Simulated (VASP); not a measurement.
# HfC (Amm2) in VASP: single point with PBE

Aim: the single point of HfC with PBE.

All numbers are computed with VASP 6.6.1; they aren't measurements. Logs are shortened: lines on timing, memory, paths and dates and some standing lists are left out, and cuts for length are marked.

### Step 1. The cell of the first run

It takes space group Amm2 (No. 38, orthorhombic). Conventional cell: a = 5.227 Å, b = 3.330 Å, c = 5.768 Å, α = 90.00°, β = 90.00°, γ = 90.00°. Within 3.2 Å of Hf (site symmetry mm2) lie 6 C at 2.32 Å and 4 Hf at 3.19 Å. Within 2.9 Å of Hf (site symmetry mm2) lie 6 C at 2.16 to 2.41 Å. Within 2.9 Å of C (site symmetry m) lie 6 Hf at 2.16 to 2.41 Å and 2 C at 2.61 Å.

### Step 2. Single point, PBE (atom 2 (Hf) moved 0.2 Å along y)

Contents of INCAR:

```
PREC = Accurate ; ENCUT = 520
EDIFF = 1E-6 ; ISMEAR = 0
SIGMA = 0.05 ; LREAL = False
LASPH = True ; NELM = 60
ALGO = Normal ; ISIF = 2
LWAVE = False ; LCHARG = False
GGA = PE ; NBANDS = 22
```

Contents of KPOINTS:

```
regular mesh
0
Gamma
  12 12 8
```

Contents of POSCAR:

```
HfC
1.0
    3.3299329653      0.0000000000      0.0000000000
   -1.6649664827      2.8838065409      0.0000000000
    0.0000000000      0.0000000000      5.2274907433
Hf C
2 2
Direct
    0.3333333333      0.6666666667      0.2500000000
    0.7013430566      0.4026861131      0.7500000000
    0.0000000000      0.0000000000      0.0000000000
    0.0000000000      0.0000000000      0.5000000000
```

Potentials or basis: VASP PAW PBE potentials, release 64 (Hf_pv, C).

Run with:

```sh
$ cat potpaw_PBE.64/Hf_pv/POTCAR potpaw_PBE.64/C/POTCAR > POTCAR
$ mpirun -np 1 vasp_std > vasp.out
```

OUTCAR:

```text
PREC = Accurate
   ENCUT = 520
   EDIFF = 1E-6
   ISMEAR = 0
   LREAL = False
   LASPH = True
   NELM = 60
   ISIF = 2
   GGA = PE

 ion  position               nearest neighbor table
   1  0.333  0.667  0.250-   3 2.32   4 2.32   3 2.32   4 2.32   3 2.32   4 2.32   2 3.19   2 3.19
                             2 3.19   2 3.19   2 3.37   2 3.37
   2  0.701  0.403  0.750-   3 2.16   4 2.16   3 2.41   4 2.41   3 2.41   4 2.41   1 3.19   1 3.19
                             1 3.19   1 3.19   1 3.37   1 3.37
   3  0.000  0.000  0.000-   2 2.16   1 2.32   1 2.32   1 2.32   2 2.41   2 2.41
   4  0.000  0.000  0.500-   2 2.16   1 2.32   1 2.32   1 2.32   2 2.41   2 2.41

  LATTYP: Found a hexagonal cell.
 ALAT       =     3.3299329653
 C/A-ratio  =     1.5698486419

  Lattice vectors:

 A1 = (   3.3299329653,   0.0000000000,   0.0000000000)
 A2 = (  -1.6649664827,   2.8838065409,   0.0000000000)
 A3 = (   0.0000000000,   0.0000000000,   5.2274907433)

Analysis of symmetry for initial positions (statically):
=====================================================================
 Subroutine PRICEL returns:
 Original cell was already a primitive cell.

 Routine SETGRP: Setting up the symmetry group for a
 hexagonal supercell.

 Subroutine GETGRP returns: Found  4 space group operations
 (whereof  2 operations were pure point group operations)
 out of a pool of 24 trial point group operations.

The static configuration has the point symmetry C_1h.
 The point group associated with its full space group is C_2v.

Analysis of symmetry for dynamics (positions and initial velocities):
=====================================================================
 Subroutine PRICEL returns:
 Original cell was already a primitive cell.

 Routine SETGRP: Setting up the symmetry group for a
 hexagonal supercell.

 Subroutine GETGRP returns: Found  4 space group operations
 (whereof  2 operations were pure point group operations)
 out of a pool of 24 trial point group operations.

The dynamic configuration has the point symmetry C_1h.
 The point group associated with its full space group is C_2v.

 Subroutine INISYM returns: Found  4 space group operations
 (whereof  2 operations are pure point group operations),
 and found     1 'primitive' translations

----------------------------------------------------------------------------------------

                                     Primitive cell

  volume of cell :      50.1990

  direct lattice vectors                    reciprocal lattice vectors
     3.329932965  0.000000000  0.000000000     0.300306346  0.173381949  0.000000000
    -1.664966483  2.883806541  0.000000000     0.000000000  0.346763899  0.000000000
     0.000000000  0.000000000  5.227490743     0.000000000  0.000000000  0.191296369

  length of vectors
     3.329932965  3.329932965  5.227490743     0.346763899  0.346763899  0.191296369

  position of ions in fractional coordinates (direct lattice)
     0.333333333  0.666666667  0.250000000
     0.701343057  0.402686113  0.750000000
     0.000000000  0.000000000  0.000000000
     0.000000000  0.000000000  0.500000000

  ion indices of the primitive-cell ions
   primitive index   ion index
                 1           1
                 2           2
                 3           3
                 4           4

----------------------------------------------------------------------------------------

 KPOINTS: regular mesh

Automatic generation of k-mesh.
 Grid dimensions read from file:
 generate k-points for:   12   12    8

 Generating k-lattice:

  Cartesian coordinates                     Fractional coordinates (reciprocal lattice)
     0.025025529  0.014448496  0.000000000     0.083333333  0.000000000  0.000000000
     0.000000000  0.028896992  0.000000000     0.000000000  0.083333333  0.000000000
     0.000000000  0.000000000  0.023912046     0.000000000  0.000000000  0.125000000

  Length of vectors
     0.028896992  0.028896992  0.023912046

  Shift w.r.t. Gamma in fractional coordinates (k-lattice)
     0.000000000  0.000000000  0.000000000

 Subroutine IBZKPT returns following result:
 ===========================================

 Found    215 irreducible k-points:

 Following reciprocal coordinates:
            Coordinates               Weight
  0.000000  0.000000  0.000000      1.000000
  0.083333  0.000000  0.000000      4.000000
  0.000000  0.083333  0.000000      2.000000
  0.166667  0.000000  0.000000      4.000000
  0.000000  0.166667  0.000000      2.000000
  0.250000 -0.000000  0.000000      4.000000
[... 16 lines left out ...]
 -0.083333  0.416667  0.000000      4.000000
 -0.416667  0.333333  0.000000      4.000000
 [... further k-points ...]
   k-points           NKPTS =    215   k-points in BZ     NKDIM =    215   number of bands    NBANDS=     22
   number of dos      NEDOS =    301   number of ions     NIONS =      4
   total plane-waves  NPLWV =  31360
   dimension x,y,z NGX =    28 NGY =   28 NGZ =   40
   dimension x,y,z NGXF=    56 NGYF=   56 NGZF=   80
   ions per type =               2   2
   NGX,Y,Z   is equivalent  to a cutoff of  13.98, 13.98, 12.72 a.u.
   NGXF,Y,Z  is equivalent  to a cutoff of  27.96, 27.96, 25.44 a.u.
 SYSTEM =  unknown system
   PREC   = accura    normal or accurate (medium, high low for compatibility)
   ISTART =      0    job   : 0-new  1-cont  2-samecut
   ICHARG =      2    charge: 1-file 2-atom 10-const
   ISPIN  =      1    spin polarized calculation?
   LNONCOLLINEAR =      F non collinear calculations
   LSORBIT =      F    spin-orbit coupling
   LASPH  =      T    aspherical Exc in radial PAW
   ENCUT  =  520.0 eV  38.22 Ry    6.18 a.u.   6.19  6.19  9.72*2*pi/ulx,y,z
   NELM   =     60;   NELMIN=  2; NELMDL= -5     # of ELM steps
   EDIFF  = 0.1E-05   stopping-criterion for ELM
   LREAL  =      F    real-space projection
   EDIFFG = 0.1E-04   stopping-criterion for IOM
   NSW    =      0    number of steps for IOM
   IBRION =     -1    ionic relax: 0-MD 1-quasi-New 2-CG
   NFREE  =      0    steps in history (QN), initial steepest desc. (CG)
   ISIF   =      2    stress and relaxation
   ISYM   =      2    0-nonsym 1-usesym 2-fastsym
   POTIM  = 0.5000    time-step for ionic-motion
   TEBEG  =    0.0;   TEEND  =   0.0 temperature during run
   PSTRESS=    0.0 pullay stress
   NELECT =      28.0000    total number of electrons
   NUPDOWN=      -1.0000    fix difference up-down
   EMIN   =  10.00;   EMAX   =-10.00  energy-range for DOS
   EFERMI =   0.00;   METHOD = LEGACY
   ISMEAR =     0;   SIGMA  =   0.05  broadening in eV -4-tet -1-fermi 0-gaus
   EFERMI_NEDOS =   21; number of points for ismear=-14 and -15
   IALGO  =     38    algorithm
   IMIX   =      4    mixing-type and parameters
     AMIX     =   0.40;   BMIX     =  1.00
     AMIX_MAG =   1.60;   BMIX_MAG =  1.00
  volume/ion in A,a.u.               =      12.55        84.69
  Fermi-wavevector in a.u.,A,eV,Ry     =   1.347605  2.546604 24.708706  1.816039
  Thomas-Fermi vector in A             =   2.475342
   LORBIT       =      0    0 simple, 1 ext, 2 COOP (PROOUT), +10 PAW based schemes
   GGA     = PE    functional components
   LHFCALC =     F    Hartree Fock is set to
   AEXX    =    0.0000 exact exchange contribution
   IVDW    =     0    specifies the selected vdW correction
   LEPSILON=     F    determine dielectric tensor
   LRPA    =     F    only Hartree local field effects (RPA)
 non-spin polarized calculation
 Gauss-broadening in eV      SIGMA  =   0.05
  energy-cutoff  :      520.00
  volume of cell :       50.20
 maximum number of plane-waves:      1387
 NGX is ok and might be reduce to    28

 number of electron      28.0000000 magnetization

 Free energy of the ion-electron system (eV)
  ---------------------------------------------------
  ext. energy  EPLUGINS =         0.00000000
  ---------------------------------------------------
  free energy    TOTEN  =       -40.97681988 eV

  energy without entropy =      -40.97548744  energy(sigma->0) =      -40.97615366

 E-fermi :   6.4606     XC(G=0): -12.2878

 val. band max:        6.4573136843   @ k =   0.0833   0.0833   0.1250
 cond. band min:       6.4681308698   @ k =  -0.4167   0.2500   0.2500
 fundamental gap:      0.0108171854
 Fermi energy:         6.4605814972

 k-point     1 :       0.0000    0.0000    0.0000
  band No.  band energies     occupation
      1     -24.1880      2.00000
      2     -23.6447      2.00000
      3     -23.5447      2.00000
      4     -23.5123      2.00000
      5     -23.5060      2.00000
      6     -23.4309      2.00000
[... 14 lines left out ...]
     21      10.4600      0.00000
     22      14.1457      0.00000

 k-point     2 :       0.0833    0.0000    0.0000
  band No.  band energies     occupation
      1     -24.1706      2.00000
      2     -23.6710      2.00000
      3     -23.5688      2.00000
      4     -23.5395      2.00000
      5     -23.5078      2.00000
      6     -23.4381      2.00000
[... 14 lines left out ...]
     21      10.8914      0.00000
     22      13.8797      0.00000

 k-point     3 :       0.0000    0.0833    0.0000
  band No.  band energies     occupation
      1     -24.1738      2.00000
      2     -23.6549      2.00000
      3     -23.5853      2.00000
      4     -23.5384      2.00000
      5     -23.5102      2.00000
      6     -23.4341      2.00000
[... 14 lines left out ...]
     21      11.0086      0.00000
     22      13.9452      0.00000
[... 476 lines left out ...]
 k-point    23 :      -0.0833    0.4167    0.0000
  band No.  band energies     occupation
      1     -24.0140      2.00000
      2     -23.9726      2.00000
      3     -23.8620      2.00000
      4     -23.7683      2.00000
      5     -23.5856      2.00000
      6     -23.5012      2.00000
[... 14 lines left out ...]
     21      12.3406      0.00000
     22      13.2876      0.00000

 k-point    24 :      -0.4167    0.3333    0.0000
  band No.  band energies     occupation
      1     -24.0286      2.00000
      2     -23.9015      2.00000
      3     -23.8869      2.00000
      4     -23.7133      2.00000
      5     -23.5985      2.00000
      6     -23.5648      2.00000
[... 14 lines left out ...]
     21      12.5734      0.00000
     22      13.3760      0.00000

 [... further k-points ...]
[... 5 lines left out ...]
  --------------------------------------------------------------------------------------
  -------------------------------------------------------------------------------------
  Total        0.1566085      0.6273864      1.3766557     -0.0000000      0.0000000      0.0000000
  in kB        4.9984006     20.0239969     43.9380750     -0.0000000      0.0000000      0.0000000
  external PRESSURE =      22.9868241 kB  Pullay stress =       0.0000000 kB

 VOLUME and BASIS-vectors are now :
 -----------------------------------------------------------------------------
  energy-cutoff  :      520.00
  volume of cell :       50.20
      direct lattice vectors                 reciprocal lattice vectors
     3.329932965  0.000000000  0.000000000     0.300306346  0.173381949  0.000000000
    -1.664966483  2.883806541  0.000000000     0.000000000  0.346763899  0.000000000
     0.000000000  0.000000000  5.227490743     0.000000000  0.000000000  0.191296369

 POSITION                                       TOTAL-FORCE (eV/Angst)
 -----------------------------------------------------------------------------------
     -0.00000      1.92254      1.30687         0.000000     -0.069834      0.000000
      1.66497      1.16127      3.92062         0.000000     -3.413555      0.000000
      0.00000      0.00000      0.00000        -0.000000      1.741695      0.335871
      0.00000      0.00000      2.61375        -0.000000      1.741695     -0.335871
 -----------------------------------------------------------------------------------
    total drift:                               -0.000000      0.000049      0.000000

  FREE ENERGIE OF THE ION-ELECTRON SYSTEM (eV)
  ---------------------------------------------------
  free  energy   TOTEN  =       -40.9768198768 eV

  energy  without entropy=      -40.9754874374  energy(sigma->0) =      -40.97615366
```

Run time: 1.8 min. Hardware: 1 thread of Intel Xeon 6975P-C (Granite Rapids), shared host; peak memory 0.34 GiB.

Results:

```yaml
Free_energy: -40.9768 eV
Pressure: 2.3 GPa
Largest_force: 3.414 eV/Å
Band_gap_on_the_k_mesh: zero (bands 14 and 15 overlap by 0.99 eV)
```

Forces on the atoms (eV/Å):
```
Hf   0.000 -0.070  0.000
Hf   0.000 -3.414  0.000
C    0.000  1.742  0.336
C    0.000  1.742 -0.336
```

Stress tensor (GPa, compression positive):
```
0.50 0.00 0.00
0.00 2.00 0.00
0.00 0.00 4.39
```

Caveat: the cell differs from its parent crystal (atom 2 (Hf) moved 0.2 Å along y); spin-orbit coupling is left out, which moves the levels of the heavy elements; forces of over 1 eV/Å act on the atoms, so gaps and moduli don't describe the material at rest.
